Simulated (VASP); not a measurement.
# PtS2: single point with PBE+D3(BJ)

PtS2, a slab with vacuum:

```xyz
3
Lattice="3.5420 0.0000 0.0000 -1.7710 3.0674 0.0000 0.0000 0.0000 20.5194" Properties=species:S:1:pos:R:3 pbc="T T T"
S     1.7710    1.0225    9.0181
S     0.0000    2.0450   11.5013
Pt    0.0000    0.0000   10.2597
```

```yaml
Program: VASP 6.6.1
Task: single point
Functional: PBE
Dispersion: D3(BJ)
Potentials_or_basis: VASP PAW PBE potentials, release 64 (S, Pt)
Cutoff: 520 eV
k_mesh: 12 × 12 × 1
Occupations: gaussian, width 0.05 eV
Spin: no spin polarisation
```

```json
{
 "Largest force": "0.040 eV/Å",
 "Band gap on the k mesh": "1.83 eV (least direct gap 1.97 eV)",
 "Dispersion energy per atom": "-0.276 eV"
}
```

Forces in eV/Å, atoms in the order of the input:
```
S    0.000  0.000  0.040
S    0.000  0.000 -0.040
Pt   0.000  0.000  0.000
```

Levels at points of the mesh, in eV from the valence-band top:
```
           k point  band 8  band 9  band 10  band 11  band 12  band 13  band 14  band 15
(0.00, 0.00, 0.00)   -0.82   -0.69    -0.22    -0.22     3.25     3.25     5.44     5.82
(0.50, 0.00, 0.00)   -2.11   -1.95    -1.67    -1.42     2.90     3.03     5.55     6.79
```

It took 69 s on 1 thread of Intel(R) Xeon(R) 6975P-C (Granite Rapids), on a shared host, peak memory 0.37 GiB.

Caveat: spin-orbit coupling is left out, which moves the levels of the heavy elements.
